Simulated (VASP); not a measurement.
# Cu3Te in VASP: a series of runs, part 2 of 2

VASP 6.6.1.

## 6. Single point, PBE

This run uses another cell than the first one, of 16.29 Å³/atom, 1.060 times its volume.

Input file INCAR:

```
SYSTEM = Cu3Te
  PREC = Accurate
  ENCUT = 520
  EDIFF = 1E-6
  ISMEAR = -1
  SIGMA = 0.05
  LREAL = .FALSE.
  LASPH = .TRUE.
  NELM = 60
  ALGO = Fast
  ISIF = 2
  LWAVE = .FALSE.
  LCHARG = .FALSE.
  GGA = PE
  NBANDS = 28
```

Input file KPOINTS:

```
regular mesh
0
G
  7 7 7
  0 0 0
```

Input file POSCAR:

```
Cu3Te
1.0
    4.0240671810      0.0000000000      0.0000000000
    0.0000000000      4.0240671810      0.0000000000
    0.0000000000      0.0000000000      4.0240671810
Te Cu
1 3
Direct
    0.0000000000      0.0000000000      0.0000000000
    0.5000000000      0.5000000000      0.0000000000
    0.5000000000      0.0000000000      0.5000000000
    0.0000000000      0.5000000000      0.5000000000
```

Potentials or basis: VASP PAW PBE potentials, release 64 (Te, Cu).

Started as:

```sh
$ cat potpaw_PBE.64/Te/POTCAR potpaw_PBE.64/Cu/POTCAR > POTCAR
$ mpirun -np 1 vasp_std > vasp.out
```

OUTCAR:

```text
SYSTEM = Cu3Te
   PREC = Accurate
   ENCUT = 520
   EDIFF = 1E-6
   ISMEAR = -1
   LREAL = .FALSE.
   LASPH = .TRUE.
   NELM = 60
   ISIF = 2
   GGA = PE

 ion  position               nearest neighbor table
   1  0.000  0.000  0.000-   2 2.85   3 2.85   4 2.85   3 2.85   4 2.85   2 2.85   4 2.85   4 2.85
                             2 2.85   3 2.85   3 2.85   2 2.85
   2  0.500  0.500  0.000-   1 2.85   1 2.85   1 2.85   1 2.85
   3  0.500  0.000  0.500-   1 2.85   1 2.85   1 2.85   1 2.85
   4  0.000  0.500  0.500-   1 2.85   1 2.85   1 2.85   1 2.85

  LATTYP: Found a simple cubic cell.
 ALAT       =     4.0240671810

  Lattice vectors:

 A1 = (   4.0240671810,   0.0000000000,   0.0000000000)
 A2 = (   0.0000000000,   4.0240671810,   0.0000000000)
 A3 = (   0.0000000000,   0.0000000000,   4.0240671810)

Analysis of symmetry for initial positions (statically):
=====================================================================
 Subroutine PRICEL returns:
 Original cell was already a primitive cell.

[... 165 lines left out ...]
  free energy    TOTEN  =       -13.71899823 eV

  energy without entropy =      -13.71078755  energy(sigma->0) =      -13.71489289

 E-fermi :   8.1403     XC(G=0): -11.4852

 val. band max:        8.1201900023   @ k =   0.4286   0.2857   0.0000
 cond. band min:       8.2284283133   @ k =   0.2857   0.2857   0.2857
 fundamental gap:      0.1082383110
 Fermi energy:         8.1403409817

 k-point     1 :       0.0000    0.0000    0.0000
  band No.  band energies     occupation
      1      -5.4300      2.00000
      2       3.2882      2.00000
      3       4.1128      2.00000
      4       4.1128      2.00000
      5       4.3856      2.00000
      6       4.3856      2.00000
[... 609 lines left out ...]
     27      21.1549      0.00000
     28      21.1557      0.00000

------------------------ aborting loop because EDIFF is reached ----------------------------------------

  FORCE on cell =-STRESS in cart. coord.  units (eV):
  Direction    XX          YY          ZZ          XY          YZ          ZX
  --------------------------------------------------------------------------------------
  -------------------------------------------------------------------------------------
  Total       -1.5709000     -1.5709000     -1.5709000      0.0000000      0.0000000     -0.0000000
  in kB      -38.6245521    -38.6245521    -38.6245521      0.0000000      0.0000000     -0.0000000
  external PRESSURE =     -38.6245521 kB  Pullay stress =       0.0000000 kB

 VOLUME and BASIS-vectors are now :
 -----------------------------------------------------------------------------
  energy-cutoff  :      520.00
  volume of cell :       65.16
      direct lattice vectors                 reciprocal lattice vectors
     4.024067181  0.000000000  0.000000000     0.248504798  0.000000000  0.000000000
     0.000000000  4.024067181  0.000000000     0.000000000  0.248504798  0.000000000
     0.000000000  0.000000000  4.024067181     0.000000000  0.000000000  0.248504798

 POSITION                                       TOTAL-FORCE (eV/Angst)
 -----------------------------------------------------------------------------------
      0.00000      0.00000      0.00000         0.000000      0.000000      0.000000
      2.01203      2.01203      0.00000         0.000000      0.000000      0.000000
      2.01203      0.00000      2.01203         0.000000      0.000000      0.000000
      0.00000      2.01203      2.01203         0.000000      0.000000      0.000000
 -----------------------------------------------------------------------------------
    total drift:                                0.000000      0.000000     -0.000000

  FREE ENERGIE OF THE ION-ELECTRON SYSTEM (eV)
  ---------------------------------------------------
  free  energy   TOTEN  =       -13.7189982275 eV

  energy  without entropy=      -13.7107875509  energy(sigma->0) =      -13.71489289
```

It took 60 s on 1 thread of Intel Xeon Platinum 8259CL at 2.50GHz (Skylake/Cascade Lake), shared host; peak memory 0.18 GiB.

What came out:

- Free energy: -13.7190 eV
- Pressure: -3.9 GPa

Levels at points of the mesh, in eV from the Fermi level:
| k point | band 17 | band 18 | band 19 | band 20 | band 21 | band 22 | band 23 | band 24 |
| --- | --- | --- | --- | --- | --- | --- | --- | --- |
| (0.00, 0.00, 0.00) | -2.12 | -2.12 | -2.12 | -1.43 | 2.52 | 2.52 | 5.81 | 5.81 |

Caveat: spin-orbit coupling is left out, which moves the levels of the heavy elements.

## 7. Single point, PBE (atoms moved at random)

Input file INCAR:

```
SYSTEM = Cu3Te
PREC = Accurate
ENCUT = 520
EDIFF = 1E-6
ISMEAR = -1
SIGMA = 0.05
LREAL = .FALSE.
LASPH = .TRUE.
NELM = 100
ALGO = Fast
ISIF = 2
LWAVE = .FALSE.
LCHARG = .FALSE.
GGA = PE
NBANDS = 28
```

Input file KPOINTS:

```
Automatic mesh
0
G
  7 7 7
  0 0 0
```

Input file POSCAR:

```
Cu3Te
1.0
    3.9466620000      0.0000000000      0.0000000000
    0.0000000000      3.9466620000      0.0000000000
    0.0000000000      0.0000000000      3.9466620000
Te Cu
1 3
Direct
    0.0140370000      0.0087860000      0.0130270000
    0.4982610000      0.5113890000     -0.0033190000
    0.4929200000      0.0125780000      0.4985550000
    0.0068600000      0.5020250000      0.4900180000
```

Started as:

```sh
$ cat potpaw_PBE.64/Te/POTCAR potpaw_PBE.64/Cu/POTCAR > POTCAR
$ mpirun -np 1 vasp_std > vasp.out
```

It took 6 min on 1 thread of Intel Xeon Platinum 8259CL at 2.50GHz (Skylake/Cascade Lake), shared host; peak memory 0.35 GiB.

Results (log left out):

* Free energy: -13.7236 eV
* Pressure: 1.5 GPa
* Largest force: 0.450 eV/Å

Forces in eV/Å, atoms in the order of the input:
```
Te  -0.321 -0.050 -0.311
Cu   0.175 -0.005 -0.049
Cu   0.228 -0.026  0.146
Cu  -0.082  0.081  0.213
```

Stress tensor (GPa, compression positive):
```
 1.48 -0.08  0.21
-0.08  1.54  0.11
 0.21  0.11  1.61
```

Levels at points of the mesh, in eV from the Fermi level:
```
           k point  band 18  band 19  band 20  band 21  band 22  band 23
(0.00, 0.00, 0.00)    -2.31    -2.31    -1.32     2.52     2.54     5.96
```

Caveat: the cell differs from its parent crystal (atoms moved at random); spin-orbit coupling is left out, which moves the levels of the heavy elements.

## 8. Summary

```csv
cell,gap on the mesh (eV),pressure (GPa)
"a = 3.947 Å, 4 atoms",none,1.5
"a = 3.973 Å, 4 atoms",none,-0.3
"a = 3.999 Å, 4 atoms",none,-2.3
"a = 4.024 Å, 4 atoms",none,-3.9
```

Alike in all rows: task single point; level PBE; potentials or basis VASP PAW PBE potentials, release 64 (Te, Cu); no spin polarisation; k mesh 7 × 7 × 7; cutoff (eV) 520; smearing fermi-dirac 0.05 eV.

Caveats: spin-orbit coupling is left out, which moves the levels of the heavy elements.

Absolute energies hang on the potentials; compare differences alone.
